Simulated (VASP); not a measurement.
# Al3BN2 (P-3m1) in VASP: notebook

The runs below take Al3BN2 through single point, relaxation of cell and atoms, with PBE.

Program: VASP 6.6.1. These are calculated values, not measurements. Logs are shortened: lines on timing, memory, paths and dates and some standing lists are left out, and cuts for length are marked.

### Step 1. The cell of the first run

It takes space group P-3m1 (No. 164, trigonal). Conventional cell: a = 2.873 Å, b = 2.873 Å, c = 7.860 Å, α = 90.00°, β = 90.00°, γ = 120.00°. Within 2.7 Å of Al (site symmetry 3m) lie 3 N at 2.04 Å and 3 B at 2.28 Å. Al (site symmetry -3m) has 6 N at 2.03 Å within 2.7 Å. B (site symmetry -3m) has 6 Al at 2.28 Å and 6 B at 2.87 Å within 3.0 Å. N (site symmetry 3m) has 6 Al at 2.03 to 2.04 Å within 2.7 Å.

The cell was generated, and may not be a known phase.

### Step 2. Single point, PBE

Input file INCAR:

```
  PREC = Accurate
  ENCUT = 520
  EDIFF = 1E-6
  ISMEAR = 0
  SIGMA = 0.1
  LREAL = False
  LASPH = True
  NELM = 80
  ALGO = Normal
  ISIF = 2
  LWAVE = False
  LCHARG = False
  GGA = PE
  NBANDS = 20
```

Input file KPOINTS:

```
Automatic mesh
0
Gamma
  6 6 2
```

Input file POSCAR:

```
Al3BN2
1.0
    2.8734196326      0.0000000027      0.0000000000
   -1.4367098186      2.4884543963      0.0000000000
    0.0000000000      0.0000000000      7.8599989273
Al B N
3 1 2
Direct
    0.3333333333      0.6666666667      0.6996369796
    0.6666666667      0.3333333333      0.3003630204
    0.0000000000      0.0000000000      0.0000000000
    0.0000000000      0.0000000000      0.5000000000
    0.3333333333      0.6666666667      0.1493750282
    0.6666666667      0.3333333333      0.8506249718
```

Potentials or basis: VASP PAW PBE potentials, release 64 (Al, B, N).

Command:

```console
$ cat potpaw_PBE.64/Al/POTCAR potpaw_PBE.64/B/POTCAR potpaw_PBE.64/N/POTCAR > POTCAR
$ mpirun -np 1 vasp_std > vasp.out
```

OUTCAR:

```text
PREC = Accurate
   ENCUT = 520
   EDIFF = 1E-6
   ISMEAR = 0
   LREAL = False
   LASPH = True
   NELM = 80
   ISIF = 2
   GGA = PE

 ion  position               nearest neighbor table
   1  0.333  0.667  0.700-   6 2.04   6 2.04   6 2.04   4 2.28   4 2.28   4 2.28   3 2.89   3 2.89
                             3 2.89
   2  0.667  0.333  0.300-   5 2.04   5 2.04   5 2.04   4 2.28   4 2.28   4 2.28   3 2.89   3 2.89
                             3 2.89
   3  0.000  0.000  0.000-   5 2.03   6 2.03   6 2.03   5 2.03   6 2.03   5 2.03   1 2.89   2 2.89
                             1 2.89   2 2.89   2 2.89   1 2.89
   4  0.000  0.000  0.500-   1 2.28   2 2.28   2 2.28   1 2.28   2 2.28   1 2.28
   5  0.333  0.667  0.149-   3 2.03   3 2.03   3 2.03   2 2.04   2 2.04   2 2.04
   6  0.667  0.333  0.851-   3 2.03   3 2.03   3 2.03   1 2.04   1 2.04   1 2.04

  LATTYP: Found a hexagonal cell.
 ALAT       =     2.8734196326
 C/A-ratio  =     2.7354163096

  Lattice vectors:

 A1 = (   2.8734196326,   0.0000000027,   0.0000000000)
 A2 = (  -1.4367098186,   2.4884543963,   0.0000000000)
 A3 = (   0.0000000000,   0.0000000000,   7.8599989273)

Analysis of symmetry for initial positions (statically):
=====================================================================
 Subroutine PRICEL returns:
 Original cell was already a primitive cell.

 Routine SETGRP: Setting up the symmetry group for a
 hexagonal supercell.

 Subroutine GETGRP returns: Found 12 space group operations
 (whereof 12 operations were pure point group operations)
 out of a pool of 24 trial point group operations.

The static configuration has the point symmetry D_3d.

Analysis of symmetry for dynamics (positions and initial velocities):
=====================================================================
 Subroutine PRICEL returns:
 Original cell was already a primitive cell.

 Routine SETGRP: Setting up the symmetry group for a
 hexagonal supercell.

 Subroutine GETGRP returns: Found 12 space group operations
 (whereof 12 operations were pure point group operations)
 out of a pool of 24 trial point group operations.

The dynamic configuration has the point symmetry D_3d.

 Subroutine INISYM returns: Found 12 space group operations
 (whereof 12 operations are pure point group operations),
[... 92 lines left out ...]
   NELM   =     80;   NELMIN=  2; NELMDL= -5     # of ELM steps
   EDIFF  = 0.1E-05   stopping-criterion for ELM
   LREAL  =      F    real-space projection
   EDIFFG = 0.1E-04   stopping-criterion for IOM
   NSW    =      0    number of steps for IOM
   IBRION =     -1    ionic relax: 0-MD 1-quasi-New 2-CG
   NFREE  =      0    steps in history (QN), initial steepest desc. (CG)
   ISIF   =      2    stress and relaxation
   ISYM   =      2    0-nonsym 1-usesym 2-fastsym
   POTIM  = 0.5000    time-step for ionic-motion
   TEBEG  =    0.0;   TEEND  =   0.0 temperature during run
   PSTRESS=    0.0 pullay stress
   NELECT =      22.0000    total number of electrons
   NUPDOWN=      -1.0000    fix difference up-down
   EMIN   =  10.00;   EMAX   =-10.00  energy-range for DOS
   EFERMI =   0.00;   METHOD = LEGACY
   ISMEAR =     0;   SIGMA  =   0.10  broadening in eV -4-tet -1-fermi 0-gaus
   EFERMI_NEDOS =   21; number of points for ismear=-14 and -15
   IALGO  =     38    algorithm
   IMIX   =      4    mixing-type and parameters
     AMIX     =   0.40;   BMIX     =  1.00
     AMIX_MAG =   1.60;   BMIX_MAG =  1.00
  volume/ion in A,a.u.               =       9.37        63.21
  Fermi-wavevector in a.u.,A,eV,Ry     =   1.197564  2.263067 19.512918  1.434159
  Thomas-Fermi vector in A             =   2.333475
   LORBIT       =      0    0 simple, 1 ext, 2 COOP (PROOUT), +10 PAW based schemes
   GGA     = PE    functional components
   LHFCALC =     F    Hartree Fock is set to
   AEXX    =    0.0000 exact exchange contribution
   IVDW    =     0    specifies the selected vdW correction
   LEPSILON=     F    determine dielectric tensor
   LRPA    =     F    only Hartree local field effects (RPA)
 non-spin polarized calculation
 Gauss-broadening in eV      SIGMA  =   0.10
  energy-cutoff  :      520.00
  volume of cell :       56.20
 maximum number of plane-waves:      1541
 NGX is ok and might be reduce to    24

 number of electron      21.9999997 magnetization

 Free energy of the ion-electron system (eV)
  ---------------------------------------------------
  ext. energy  EPLUGINS =         0.00000000
  ---------------------------------------------------
  free energy    TOTEN  =       -38.12141123 eV

  energy without entropy =      -38.10067144  energy(sigma->0) =      -38.11104133

 E-fermi :   9.6111     XC(G=0): -11.7087

 val. band max:        9.5920220040   @ k =   0.3333   0.1667   0.0000
 cond. band min:       9.7020845967   @ k =   0.1667   0.1667   0.5000
 fundamental gap:      0.1100625927
 Fermi energy:         9.6110726754

 k-point     1 :       0.0000    0.0000    0.0000
  band No.  band energies     occupation
      1      -8.5773      2.00000
      2      -7.0508      2.00000
      3      -1.8525      2.00000
      4       2.4623      2.00000
      5       2.5305      2.00000
      6       7.4663      2.00000
[... 311 lines left out ...]
     19      19.3483      0.00000
     20      19.8788      0.00000

------------------------ aborting loop because EDIFF is reached ----------------------------------------

  FORCE on cell =-STRESS in cart. coord.  units (eV):
  Direction    XX          YY          ZZ          XY          YZ          ZX
  --------------------------------------------------------------------------------------
  -------------------------------------------------------------------------------------
  Total       -0.1660049     -0.1660049     -0.0880965     -0.0000000      0.0000000     -0.0000000
  in kB       -4.7323878     -4.7323878     -2.5114136     -0.0000000      0.0000000     -0.0000000
  external PRESSURE =      -3.9920631 kB  Pullay stress =       0.0000000 kB

 VOLUME and BASIS-vectors are now :
 -----------------------------------------------------------------------------
  energy-cutoff  :      520.00
  volume of cell :       56.20
      direct lattice vectors                 reciprocal lattice vectors
     2.873419633  0.000000003  0.000000000     0.348017389  0.200927934  0.000000000
    -1.436709819  2.488454396  0.000000000    -0.000000000  0.401855867  0.000000000
     0.000000000  0.000000000  7.859998927     0.000000000  0.000000000  0.127226480

 POSITION                                       TOTAL-FORCE (eV/Angst)
 -----------------------------------------------------------------------------------
     -0.00000      1.65897      5.49915        -0.000000      0.000000      0.001912
      1.43671      0.82948      2.36085        -0.000000     -0.000000     -0.001912
      0.00000      0.00000      0.00000        -0.000000      0.000000      0.000000
      0.00000      0.00000      3.93000        -0.000000      0.000000      0.000000
     -0.00000      1.65897      1.17409        -0.000000     -0.000000     -0.022005
      1.43671      0.82948      6.68591         0.000000      0.000000      0.022005
 -----------------------------------------------------------------------------------
    total drift:                               -0.000000     -0.000000      0.000000

  FREE ENERGIE OF THE ION-ELECTRON SYSTEM (eV)
  ---------------------------------------------------
  free  energy   TOTEN  =       -38.1214112274 eV

  energy  without entropy=      -38.1006714390  energy(sigma->0) =      -38.11104133
```

OSZICAR:

```text
N       E                     dE             d eps       ncg     rms          rms(c)
DAV:   1     0.557204854491E+02    0.55720E+02   -0.10155E+04   576   0.961E+02
DAV:   2    -0.371094056976E+02   -0.92830E+02   -0.88784E+02   704   0.197E+02
DAV:   3    -0.419435235554E+02   -0.48341E+01   -0.47952E+01   752   0.445E+01
DAV:   4    -0.419740021028E+02   -0.30479E-01   -0.30467E-01   756   0.376E+00
DAV:   5    -0.419742684828E+02   -0.26638E-03   -0.26637E-03   724   0.361E-01    0.113E+01
DAV:   6    -0.381538712678E+02    0.38204E+01   -0.10539E+01   712   0.208E+01    0.401E+00
DAV:   7    -0.381502631103E+02    0.36082E-02   -0.11832E+00   660   0.636E+00    0.283E+00
DAV:   8    -0.381315414803E+02    0.18722E-01   -0.16337E-01   684   0.265E+00    0.601E-01
DAV:   9    -0.381211707716E+02    0.10371E-01   -0.44279E-02   728   0.149E+00    0.216E-01
DAV:  10    -0.381213820961E+02   -0.21132E-03   -0.40798E-03   668   0.398E-01    0.704E-02
DAV:  11    -0.381214165920E+02   -0.34496E-04   -0.20103E-04   736   0.101E-01    0.439E-02
DAV:  12    -0.381214111846E+02    0.54074E-05   -0.54635E-05   704   0.458E-02    0.330E-03
DAV:  13    -0.381214112274E+02   -0.42787E-07   -0.25908E-06   684   0.113E-02
   1 F= -.38121411E+02 E0= -.38111041E+02  d E =-.207398E-01
```

It took 6.7 s on 1 thread of Intel Xeon 6975P-C (Granite Rapids), shared host; peak memory 0.17 GiB.

What came out:

```yaml
Free_energy: -38.1214 eV
Pressure: -0.4 GPa
Largest_force: 0.022 eV/Å
Band_gap_on_the_k_mesh: zero (bands 11 and 12 overlap by 6.35 eV)
```

Forces on the atoms (eV/Å):
```
Al   0.000  0.000  0.002
Al   0.000  0.000 -0.002
Al   0.000  0.000  0.000
B    0.000  0.000  0.000
N    0.000  0.000 -0.022
N    0.000  0.000  0.022
```

Caveat: the k points lie up to 0.42 Å⁻¹ apart, too coarse for converged energies and pressures of a metal.

### Step 3. Single point, PBE

This run uses another cell than the first one, of 11.14 Å³/atom.

Input file INCAR:

```
SYSTEM = Al3BN2
PREC = Accurate
ENCUT = 520
EDIFF = 1E-7
ISMEAR = 0
SIGMA = 0.1
LREAL = .FALSE.
LASPH = .TRUE.
NELM = 60
ALGO = Normal
ISIF = 2
LWAVE = .FALSE.
LCHARG = .FALSE.
GGA = PE
NBANDS = 20
```

Input file KPOINTS:

```
regular mesh
0
G
  6 6 2
  0 0 0
```

Input file POSCAR:

```
Al3BN2
1.0
    3.1151510300      0.0000000000      0.0000000000
   -1.5575755200      2.6977999300      0.0000000000
    0.0000000000      0.0000000000      7.9519667500
Al B N
3 1 2
Direct
    0.3333333300      0.6666666700      0.6650000200
    0.6666666700      0.3333333300      0.3349999800
    0.0000000000      0.0000000000      0.0000000000
    0.0000000000      0.0000000000      0.5000000000
    0.3333333300      0.6666666700      0.1647000000
    0.6666666700      0.3333333300      0.8353000000
```

Potentials or basis: VASP PAW PBE potentials, release 64 (Al, B, N).

Command:

```console
$ cat potpaw_PBE.64/Al/POTCAR potpaw_PBE.64/B/POTCAR potpaw_PBE.64/N/POTCAR > POTCAR
$ mpirun -np 1 vasp_std > vasp.out
```

Wall time 8.6 s (1 thread of Intel Xeon 6975P-C (Granite Rapids), shared host); peak memory 0.17 GiB.

Results (log left out):

| Quantity | Value |
| --- | --- |
| Free energy | -36.0707 eV |
| Pressure | -22.6 GPa |
| Largest force | 2.966 eV/Å |
| Band gap on the k mesh | zero (bands 11 and 12 overlap by 3.82 eV) |

Forces on the atoms (eV/Å):
```
Al   0.000  0.000  2.966
Al   0.000  0.000 -2.966
Al   0.000  0.000  0.000
B    0.000  0.000  0.000
N    0.000  0.000 -0.610
N    0.000  0.000  0.610
```

Stress tensor (GPa, compression positive):
```
-22.59   0.00   0.00
  0.00 -22.59   0.00
  0.00   0.00 -22.70
```

Levels at points of the mesh, in eV from the Fermi level:
```
           k point  band 9  band 10  band 11  band 12  band 13  band 14
(0.00, 0.00, 0.00)   -0.08     0.45     2.94     3.01     3.01     5.02
(0.50, 0.00, 0.00)   -1.74    -0.99    -0.93     0.94     2.23     5.19
(0.00, 0.00, 0.50)   -0.07    -0.07     3.00     3.00     4.37     4.43
(0.50, 0.00, 0.50)   -1.67    -1.13     0.07     1.05     3.32     3.79
```

Caveat: the k points lie up to 0.40 Å⁻¹ apart, too coarse for converged energies and pressures of a metal; forces of over 1 eV/Å act on the atoms, so gaps and moduli don't describe the material at rest.

### Step 4. Relaxation of cell and atoms, PBE

This run uses another cell than the first one, of 11.14 Å³/atom.

Input file INCAR:

```
ALGO = Normal
EDIFF = 1E-6
EDIFFG = -0.04
ENCUT = 600
GGA = PE
IBRION = 2
ISIF = 3
ISMEAR = 0
LASPH = T
LCHARG = F
LREAL = F
LWAVE = F
NELM = 80
NSW = 90
PREC = Accurate
SIGMA = 0.1
```

Input file KPOINTS:

```
k-points
0
Gamma
  6 6 2
```

POSCAR is that of step 3.

Command:

```console
$ cat potpaw_PBE.64/Al/POTCAR potpaw_PBE.64/B/POTCAR potpaw_PBE.64/N/POTCAR > POTCAR
$ mpirun -np 1 vasp_std > vasp.out
```

It took 50 s on 1 thread of Intel Xeon 6975P-C (Granite Rapids), shared host; peak memory 0.23 GiB.

Results (log left out):

```
Free energy                           : -38.1378 eV
Relaxed volume                        : 9.35 Å³/atom
Relaxed cell                          : a = 2.871 Å, b = 2.871 Å, c = 7.856 Å, α = 90.00°, β = 90.00°, γ = 120.00°
Space group after relaxing (to 0.1 Å) : P-3m1 (No. 164)
Energy gained by relaxing             : 343.9 meV/atom
Ionic steps                           : 8
Pressure after relaxing               : -0.1 GPa
Largest force after relaxing          : 0.024 eV/Å
Band gap on the k mesh                : zero (bands 11 and 12 overlap by 6.38 eV)
```

Forces on the atoms (eV/Å):
```
Al   0.000  0.000  0.007
Al   0.000  0.000 -0.007
Al   0.000  0.000  0.000
B    0.000  0.000  0.000
N    0.000  0.000  0.024
N    0.000  0.000 -0.024
```

Stress tensor (GPa, compression positive):
```
-0.17  0.00  0.00
 0.00 -0.17  0.00
 0.00  0.00  0.04
```

Step by step:
| step | energy change (eV) | largest force (eV/Å) | pressure (GPa) | volume (Å³) |
| --- | --- | --- | --- | --- |
| 1 | 0.0000 | 2.9651 | -22.70 | 66.83 |
| 2 | -1.4122 | 1.3272 | 14.50 | 52.70 |
| 3 | -1.4613 | 1.6839 | 6.66 | 54.47 |
| 4 | -1.9621 | 0.5989 | 4.42 | 54.90 |
| 5 | -2.0234 | 0.5419 | 4.13 | 55.05 |
| 6 | -2.0249 | 0.6369 | 4.14 | 55.08 |
| 7 | -2.0231 | 0.6006 | -3.97 | 57.15 |
| 8 | -2.0633 | 0.0240 | -0.10 | 56.09 |

Final structure:
```yaml
crystal:
  lattice:
    - [2.87141, 0.00000, 0.00000]
    - [-1.43570, 2.48671, 0.00000]
    - [0.00000, 0.00000, 7.85555]
  atoms:
    - { symbol: Al, position: [0.33333, 0.66667, 0.69969] }
    - { symbol: Al, position: [0.66667, 0.33333, 0.30032] }
    - { symbol: Al, position: [0.00000, 0.00000, 0.00000] }
    - { symbol: B, position: [0.00000, 0.00000, 0.50000] }
    - { symbol: N, position: [0.33333, 0.66667, 0.14913] }
    - { symbol: N, position: [0.66667, 0.33333, 0.85087] }
```

Levels at points of the mesh, in eV from the Fermi level:
| k point | band 8 | band 9 | band 10 | band 11 | band 12 | band 13 | band 14 | band 15 |
| --- | --- | --- | --- | --- | --- | --- | --- | --- |
| (0.00, 0.00, 0.00) | -1.62 | -1.62 | -1.23 | 3.56 | 4.74 | 4.74 | 5.06 | 7.82 |
| (0.50, 0.00, 0.00) | -3.70 | -3.68 | -2.88 | -2.04 | 2.06 | 2.21 | 4.14 | 5.69 |
| (0.00, 0.00, 0.50) | -2.15 | -1.62 | -1.62 | 4.72 | 4.72 | 4.73 | 5.12 | 6.63 |
| (0.50, 0.00, 0.50) | -4.12 | -3.72 | -2.89 | -1.16 | 2.26 | 2.84 | 4.19 | 4.79 |

Caveat: the k points lie up to 0.42 Å⁻¹ apart in the final cell, too coarse for converged energies and pressures of a metal; the volume moved by over 15 % at a fixed basis, so the end points are rough.

### Step 5. Summary

| task | cell | cutoff (eV) | gap on the mesh (eV) | pressure (GPa) | largest force (eV/Å) |
| --- | --- | --- | --- | --- | --- |
| single point | a = 2.873, b = 2.873, c = 7.860 Å, angles 90.0, 90.0, 120.0°, 6 atoms, atomic positions A | 520 | none | -0.4 | 0.02 |
| single point | a = 3.115, b = 3.115, c = 7.952 Å, angles 90.0, 90.0, 120.0°, 6 atoms, atomic positions B | 520 | none | -22.6 | 2.97 |
| relaxation of cell and atoms | relaxed from a = 3.115, b = 3.115, c = 7.952 Å, angles 90.0, 90.0, 120.0°, 6 atoms, atomic positions B | 600 | none | -0.1 | 0.02 |

Alike in all rows: level PBE; potentials or basis VASP PAW PBE potentials, release 64 (Al, B, N); no spin polarisation; k mesh 6 × 6 × 2; smearing gaussian 0.1 eV.

Caveats: all runs use coarse meshes; forces of over 1 eV/Å act on the atoms, so gaps and moduli don't describe the material at rest (at least some runs); the volume moved by over 15 % at a fixed basis, so the end points are rough (at least some runs).

Total energies depend on the potentials used, so only differences within one code and one set of settings carry meaning.

The gap in the log of VASP goes by the Fermi energy; the results here count the filled bands.